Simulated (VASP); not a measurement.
Input of a VASP 6.6.1 run:

Contents of INCAR:

```
PREC = Accurate
ENCUT = 520
EDIFF = 1E-7
ISMEAR = -1
SIGMA = 0.08
LREAL = False
LASPH = True
NELM = 60
ALGO = Normal
ISIF = 2
LWAVE = False
LCHARG = False
GGA = CA
NBANDS = 32
```

File KPOINTS:

```
regular mesh
0
Gamma
  9 9 9
```

File POSCAR:

```
NbCd3
1.0
    4.2009029047      0.0000000000      0.0000000000
    0.0000000000      4.2009029047      0.0000000000
    0.0000000000      0.0000000000      4.2009029047
Nb Cd
1 3
Direct
    0.0000000000      0.0000000000      0.0000000000
    0.0000000000      0.5000000000      0.5000000000
    0.5000000000      0.0000000000      0.5000000000
    0.5000000000      0.5000000000      0.0000000000
```

Potentials or basis: VASP PAW LDA potentials, release 64 (Nb_sv, Cd).

Run with:

```bash
$ cat potpaw_LDA.64/Nb_sv/POTCAR potpaw_LDA.64/Cd/POTCAR > POTCAR
$ mpirun -np 1 vasp_std > vasp.out
```

Question: Predict the band gap on the k mesh.

Answer: Zero (an odd number of electrons rules out a gap without spin polarisation).

Question: What does it give for the pressure?

Answer: -0.5 GPa.

A run of the LDA single point behind this (4 atoms in its input) took 69 s (wall time) on one MPI rank of AMD EPYC 7R43 (Zen 3). The host was shared, so the time is rough.
